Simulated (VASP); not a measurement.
# HfGe3 (Pm-3m) in VASP: notebook

Runs on HfGe3. Level: PBE. Tasks: single point, relaxation of cell and atoms.

Everything below comes from runs of VASP 6.6.1. Logs are shortened: lines on timing, memory, paths and dates and some standing lists are left out, and cuts for length are marked.

### 1 The cell of the first run

The structure is cubic, space group Pm-3m (No. 221). The conventional cell has a = 4.144 Å, b = 4.144 Å, c = 4.144 Å, α = 90.00°, β = 90.00°, γ = 90.00°. Hf (site symmetry m-3m) has 12 Ge at 2.93 Å within 3.9 Å. Within 3.9 Å of Ge (site symmetry 4/mmm) lie 4 Hf at 2.93 Å and 8 Ge at 2.93 Å.

### 2 Single point, PBE

INCAR reads:

```
SYSTEM = HfGe3
ALGO = Normal ; EDIFF = 1E-6
ENCUT = 520 ; GGA = PE
ISIF = 2 ; ISMEAR = 0
LASPH = .True. ; LCHARG = .False.
LREAL = .False. ; LWAVE = .False.
NBANDS = 34 ; NELM = 80
PREC = Accurate ; SIGMA = 0.1
```

KPOINTS reads:

```
k-points
0
Gamma
  4 4 4
  0 0 0
```

POSCAR reads:

```
HfGe3
1.0
    4.1435409588      0.0000000000      0.0000000000
    0.0000000000      4.1435409588      0.0000000000
    0.0000000000      0.0000000000      4.1435409588
Hf Ge
1 3
Direct
    0.0000000000      0.0000000000      0.0000000000
    0.0000000000      0.5000000000      0.5000000000
    0.5000000000      0.0000000000      0.5000000000
    0.5000000000      0.5000000000      0.0000000000
```

Potentials or basis: VASP PAW PBE potentials, release 64 (Hf_pv, Ge_d).

Run with:

```bash
$ cat potpaw_PBE.64/Hf_pv/POTCAR potpaw_PBE.64/Ge_d/POTCAR > POTCAR
$ mpirun -np 1 vasp_std > vasp.out
```

OUTCAR:

```text
SYSTEM = HfGe3
   EDIFF = 1E-6
   ENCUT = 520
   GGA = PE
   ISIF = 2
   ISMEAR = 0
   LASPH = .True.
   LREAL = .False.
   NELM = 80
   PREC = Accurate

 ion  position               nearest neighbor table
   1  0.000  0.000  0.000-   2 2.93   3 2.93   4 2.93   2 2.93   3 2.93   2 2.93   4 2.93   2 2.93
                             3 2.93   4 2.93   3 2.93   4 2.93
   2  0.000  0.500  0.500-   1 2.93   1 2.93   1 2.93   1 2.93
   3  0.500  0.000  0.500-   1 2.93   1 2.93   1 2.93   1 2.93
   4  0.500  0.500  0.000-   1 2.93   1 2.93   1 2.93   1 2.93

  LATTYP: Found a simple cubic cell.
 ALAT       =     4.1435409588

  Lattice vectors:

 A1 = (   4.1435409588,   0.0000000000,   0.0000000000)
 A2 = (   0.0000000000,   4.1435409588,   0.0000000000)
 A3 = (   0.0000000000,   0.0000000000,   4.1435409588)

Analysis of symmetry for initial positions (statically):
=====================================================================
 Subroutine PRICEL returns:
 Original cell was already a primitive cell.

 Routine SETGRP: Setting up the symmetry group for a
 simple cubic supercell.

 Subroutine GETGRP returns: Found 48 space group operations
 (whereof 48 operations were pure point group operations)
 out of a pool of 48 trial point group operations.

The static configuration has the point symmetry O_h .

Analysis of symmetry for dynamics (positions and initial velocities):
=====================================================================
 Subroutine PRICEL returns:
 Original cell was already a primitive cell.

 Routine SETGRP: Setting up the symmetry group for a
 simple cubic supercell.

 Subroutine GETGRP returns: Found 48 space group operations
 (whereof 48 operations were pure point group operations)
 out of a pool of 48 trial point group operations.

The dynamic configuration has the point symmetry O_h .

 Subroutine INISYM returns: Found 48 space group operations
 (whereof 48 operations are pure point group operations),
 and found     1 'primitive' translations

----------------------------------------------------------------------------------------

                                     Primitive cell

  volume of cell :      71.1402

  direct lattice vectors                    reciprocal lattice vectors
     4.143540959  0.000000000  0.000000000     0.241339475  0.000000000  0.000000000
     0.000000000  4.143540959  0.000000000     0.000000000  0.241339475  0.000000000
     0.000000000  0.000000000  4.143540959     0.000000000  0.000000000  0.241339475

  length of vectors
     4.143540959  4.143540959  4.143540959     0.241339475  0.241339475  0.241339475

  position of ions in fractional coordinates (direct lattice)
     0.000000000  0.000000000  0.000000000
     0.000000000  0.500000000  0.500000000
     0.500000000  0.000000000  0.500000000
     0.500000000  0.500000000  0.000000000

  ion indices of the primitive-cell ions
   primitive index   ion index
                 1           1
                 2           2
                 3           3
                 4           4

----------------------------------------------------------------------------------------

 KPOINTS: k-points

Automatic generation of k-mesh.
 Grid dimensions read from file:
 generate k-points for:    4    4    4

 Generating k-lattice:

  Cartesian coordinates                     Fractional coordinates (reciprocal lattice)
     0.060334869  0.000000000  0.000000000     0.250000000  0.000000000  0.000000000
     0.000000000  0.060334869  0.000000000     0.000000000  0.250000000  0.000000000
     0.000000000  0.000000000  0.060334869     0.000000000  0.000000000  0.250000000

  Length of vectors
     0.060334869  0.060334869  0.060334869

  Shift w.r.t. Gamma in fractional coordinates (k-lattice)
     0.000000000  0.000000000  0.000000000

 Subroutine IBZKPT returns following result:
 ===========================================

 Found     10 irreducible k-points:

 Following reciprocal coordinates:
            Coordinates               Weight
  0.000000  0.000000  0.000000      1.000000
  0.250000  0.000000  0.000000      6.000000
  0.500000  0.000000  0.000000      3.000000
  0.250000  0.250000  0.000000     12.000000
  0.500000  0.250000  0.000000     12.000000
  0.500000  0.500000  0.000000      3.000000
  0.250000  0.250000  0.250000      8.000000
  0.500000  0.250000  0.250000     12.000000
  0.500000  0.500000  0.250000      6.000000
  0.500000  0.500000  0.500000      1.000000
   k-points           NKPTS =     10   k-points in BZ     NKDIM =     10   number of bands    NBANDS=     34
   number of dos      NEDOS =    301   number of ions     NIONS =      4
   total plane-waves  NPLWV =  32768
   dimension x,y,z NGX =    32 NGY =   32 NGZ =   32
   dimension x,y,z NGXF=    64 NGYF=   64 NGZF=   64
   ions per type =               1   3
   NGX,Y,Z   is equivalent  to a cutoff of  12.84, 12.84, 12.84 a.u.
   NGXF,Y,Z  is equivalent  to a cutoff of  25.68, 25.68, 25.68 a.u.
 SYSTEM =  HfGe3
   PREC   = accura    normal or accurate (medium, high low for compatibility)
   ISTART =      0    job   : 0-new  1-cont  2-samecut
   ICHARG =      2    charge: 1-file 2-atom 10-const
   ISPIN  =      1    spin polarized calculation?
   LNONCOLLINEAR =      F non collinear calculations
   LSORBIT =      F    spin-orbit coupling
   LASPH  =      T    aspherical Exc in radial PAW
   ENCUT  =  520.0 eV  38.22 Ry    6.18 a.u.   7.70  7.70  7.70*2*pi/ulx,y,z
   NELM   =     80;   NELMIN=  2; NELMDL= -5     # of ELM steps
   EDIFF  = 0.1E-05   stopping-criterion for ELM
   LREAL  =      F    real-space projection
   EDIFFG = 0.1E-04   stopping-criterion for IOM
   NSW    =      0    number of steps for IOM
   IBRION =     -1    ionic relax: 0-MD 1-quasi-New 2-CG
   NFREE  =      0    steps in history (QN), initial steepest desc. (CG)
   ISIF   =      2    stress and relaxation
   ISYM   =      2    0-nonsym 1-usesym 2-fastsym
   POTIM  = 0.5000    time-step for ionic-motion
   TEBEG  =    0.0;   TEEND  =   0.0 temperature during run
   PSTRESS=    0.0 pullay stress
   NELECT =      52.0000    total number of electrons
   NUPDOWN=      -1.0000    fix difference up-down
   EMIN   =  10.00;   EMAX   =-10.00  energy-range for DOS
   EFERMI =   0.00;   METHOD = LEGACY
   ISMEAR =     0;   SIGMA  =   0.10  broadening in eV -4-tet -1-fermi 0-gaus
   EFERMI_NEDOS =   21; number of points for ismear=-14 and -15
   IALGO  =     38    algorithm
   IMIX   =      4    mixing-type and parameters
     AMIX     =   0.40;   BMIX     =  1.00
     AMIX_MAG =   1.60;   BMIX_MAG =  1.00
  volume/ion in A,a.u.               =      17.79       120.02
  Fermi-wavevector in a.u.,A,eV,Ry     =   1.474702  2.786783 29.589221  2.174746
  Thomas-Fermi vector in A             =   2.589441
   LORBIT       =      0    0 simple, 1 ext, 2 COOP (PROOUT), +10 PAW based schemes
   GGA     = PE    functional components
   LHFCALC =     F    Hartree Fock is set to
   AEXX    =    0.0000 exact exchange contribution
   IVDW    =     0    specifies the selected vdW correction
   LEPSILON=     F    determine dielectric tensor
   LRPA    =     F    only Hartree local field effects (RPA)
 non-spin polarized calculation
 Gauss-broadening in eV      SIGMA  =   0.10
  energy-cutoff  :      520.00
  volume of cell :       71.14
 maximum number of plane-waves:      1936
 NGX is ok and might be reduce to    32

 number of electron      52.0000054 magnetization

 Free energy of the ion-electron system (eV)
  ---------------------------------------------------
  ext. energy  EPLUGINS =         0.00000000
  ---------------------------------------------------
  free energy    TOTEN  =       -23.61065691 eV

  energy without entropy =      -23.59919574  energy(sigma->0) =      -23.60492632

 E-fermi :   7.9851     XC(G=0): -11.8123

 val. band max:        7.6300857512   @ k =   0.2500   0.2500   0.2500
 cond. band min:       8.0522921516   @ k =   0.2500   0.2500   0.0000
 fundamental gap:      0.4222064004
 Fermi energy:         7.9850831238

 k-point     1 :       0.0000    0.0000    0.0000
  band No.  band energies     occupation
      1     -24.0647      2.00000
      2     -24.0647      2.00000
      3     -24.0647      2.00000
      4     -17.1967      2.00000
      5     -17.1816      2.00000
      6     -17.1816      2.00000
[... 26 lines left out ...]
     33       9.7716      0.00000
     34      13.2960      0.00000

 k-point     2 :       0.2500    0.0000    0.0000
  band No.  band energies     occupation
      1     -24.0823      2.00000
      2     -24.0646      2.00000
      3     -24.0646      2.00000
      4     -17.1797      2.00000
      5     -17.1787      2.00000
      6     -17.1569      2.00000
[... 26 lines left out ...]
     33      11.3300      0.00000
     34      12.5154      0.00000

 k-point     3 :       0.5000    0.0000    0.0000
  band No.  band energies     occupation
      1     -24.0998      2.00000
      2     -24.0646      2.00000
      3     -24.0646      2.00000
      4     -17.1758      2.00000
      5     -17.1536      2.00000
      6     -17.1169      2.00000
[... 26 lines left out ...]
     33      14.7169      0.00000
     34      14.9419      0.00000
[... 186 lines left out ...]
 k-point     9 :       0.5000    0.5000    0.2500
  band No.  band energies     occupation
      1     -24.0912      2.00000
      2     -24.0912      2.00000
      3     -24.0763      2.00000
      4     -17.1418      2.00000
      5     -17.1418      2.00000
      6     -17.1403      2.00000
[... 26 lines left out ...]
     33      13.8690      0.00000
     34      13.8696      0.00000

 k-point    10 :       0.5000    0.5000    0.5000
  band No.  band energies     occupation
      1     -24.0883      2.00000
      2     -24.0883      2.00000
      3     -24.0883      2.00000
      4     -17.1494      2.00000
      5     -17.1494      2.00000
      6     -17.1494      2.00000
[... 26 lines left out ...]
     33      14.3896      0.00000
     34      14.3896      0.00000

------------------------ aborting loop because EDIFF is reached ----------------------------------------

  FORCE on cell =-STRESS in cart. coord.  units (eV):
  Direction    XX          YY          ZZ          XY          YZ          ZX
  --------------------------------------------------------------------------------------
  -------------------------------------------------------------------------------------
  Total        1.2617627      1.2617627      1.2617627      0.0000000     -0.0000000      0.0000000
  in kB       28.4166817     28.4166817     28.4166817      0.0000000     -0.0000000      0.0000000
  external PRESSURE =      28.4166817 kB  Pullay stress =       0.0000000 kB

 VOLUME and BASIS-vectors are now :
 -----------------------------------------------------------------------------
  energy-cutoff  :      520.00
  volume of cell :       71.14
      direct lattice vectors                 reciprocal lattice vectors
     4.143540959  0.000000000  0.000000000     0.241339475  0.000000000  0.000000000
     0.000000000  4.143540959  0.000000000     0.000000000  0.241339475  0.000000000
     0.000000000  0.000000000  4.143540959     0.000000000  0.000000000  0.241339475

 POSITION                                       TOTAL-FORCE (eV/Angst)
 -----------------------------------------------------------------------------------
      0.00000      0.00000      0.00000         0.000000      0.000000      0.000000
      0.00000      2.07177      2.07177         0.000000      0.000000      0.000000
      2.07177      0.00000      2.07177         0.000000      0.000000      0.000000
      2.07177      2.07177      0.00000         0.000000      0.000000      0.000000
 -----------------------------------------------------------------------------------
    total drift:                                0.000000     -0.000000     -0.000000

  FREE ENERGIE OF THE ION-ELECTRON SYSTEM (eV)
  ---------------------------------------------------
  free  energy   TOTEN  =       -23.6106569068 eV

  energy  without entropy=      -23.5991957405  energy(sigma->0) =      -23.60492632
```

Wall time 42 s (1 thread of Oxide Virtual Turin-like, shared host); peak memory 0.14 GiB.

Results:

| Property | Result |
| --- | --- |
| Free energy | -23.6107 eV |
| Pressure | 2.8 GPa |
| Band gap on the k mesh | zero (bands 26 and 27 overlap by 1.32 eV) |

Levels at points of the mesh, in eV from the Fermi level:
| k point | band 22 | band 23 | band 24 | band 25 | band 26 | band 27 | band 28 | band 29 | band 30 | band 31 |
| --- | --- | --- | --- | --- | --- | --- | --- | --- | --- | --- |
| (0.00, 0.00, 0.00) | -4.20 | -4.20 | -4.20 | 0.15 | 0.15 | 0.15 | 0.35 | 1.31 | 1.31 | 1.79 |
| (0.50, 0.00, 0.00) | -4.16 | -4.16 | -3.60 | -1.04 | -1.04 | -0.86 | 0.13 | 0.39 | 1.80 | 2.38 |
| (0.50, 0.50, 0.00) | -6.85 | -2.90 | -2.90 | -1.40 | -0.71 | 0.12 | 0.12 | 0.62 | 1.02 | 2.70 |
| (0.50, 0.50, 0.50) | -6.54 | -5.05 | -5.05 | -5.05 | -0.84 | 1.59 | 1.59 | 2.83 | 2.83 | 2.83 |

Caveat: the k points lie up to 0.38 Å⁻¹ apart, too coarse for converged energies and pressures of a metal; spin-orbit coupling is left out, which moves the levels of the heavy elements.

### 3 Single point, PBE

This run uses another cell than the first one, of 18.42 Å³/atom.

INCAR reads:

```
SYSTEM = HfGe3
PREC     = Accurate       ! precision mode
ENCUT    = 520            ! plane-wave cutoff, eV
EDIFF    = 1E-7           ! SCF threshold, eV
ISMEAR   = 0              ! smearing method
SIGMA    = 0.1            ! smearing width, eV
LREAL    = .FALSE.        ! projectors in reciprocal space
LASPH    = .TRUE.         ! aspherical terms in the spheres
NELM     = 100            ! most SCF steps
ALGO     = Fast           ! electronic algorithm
ISIF     = 2              ! what is computed and relaxed
LWAVE    = .FALSE.        ! write WAVECAR
LCHARG   = .FALSE.        ! write CHGCAR
GGA      = PE             ! functional
NBANDS   = 34             ! bands
```

KPOINTS reads:

```
regular mesh
0
G
  12 12 12
  0 0 0
```

POSCAR reads:

```
HfGe3
1.0
    4.1920939998      0.0000000000      0.0000000000
    0.0000000000      4.1920939998      0.0000000000
    0.0000000000      0.0000000000      4.1920939998
Hf Ge
1 3
Direct
    0.0000000000      0.0000000000      0.0000000000
    0.0000000000      0.5000000000      0.5000000000
    0.5000000000      0.0000000000      0.5000000000
    0.5000000000      0.5000000000      0.0000000000
```

Potentials or basis: VASP PAW PBE potentials, release 64 (Hf_pv, Ge_d).

Run with:

```bash
$ cat potpaw_PBE.64/Hf_pv/POTCAR potpaw_PBE.64/Ge_d/POTCAR > POTCAR
$ mpirun -np 1 vasp_std > vasp.out
```

Run time: 6.9 min. Hardware: 1 thread of Oxide Virtual Turin-like, shared host; peak memory 0.27 GiB.

Results (log left out):

- Free energy: -23.6821 eV
- Pressure: -0.3 GPa
- Band gap on the k mesh: zero (bands 26 and 27 overlap by 1.71 eV)

Levels at points of the mesh, in eV from the Fermi level:
| k point | band 23 | band 24 | band 25 | band 26 | band 27 | band 28 | band 29 | band 30 |
| --- | --- | --- | --- | --- | --- | --- | --- | --- |
| (0.00, 0.00, 0.00) | -3.84 | -3.84 | 0.42 | 0.42 | 0.42 | 0.57 | 1.43 | 1.43 |
| (0.50, 0.00, 0.00) | -3.76 | -3.21 | -0.78 | -0.78 | -0.73 | 0.40 | 0.65 | 1.96 |
| (0.50, 0.50, 0.00) | -2.55 | -2.55 | -1.14 | -0.41 | 0.29 | 0.29 | 0.84 | 1.25 |
| (0.50, 0.50, 0.50) | -4.69 | -4.69 | -4.69 | -0.66 | 1.80 | 1.80 | 2.93 | 2.93 |

Caveat: spin-orbit coupling is left out, which moves the levels of the heavy elements.

(Continued in part 2 of 2.)

The gap in the log of VASP goes by the Fermi energy; the results here count the filled bands.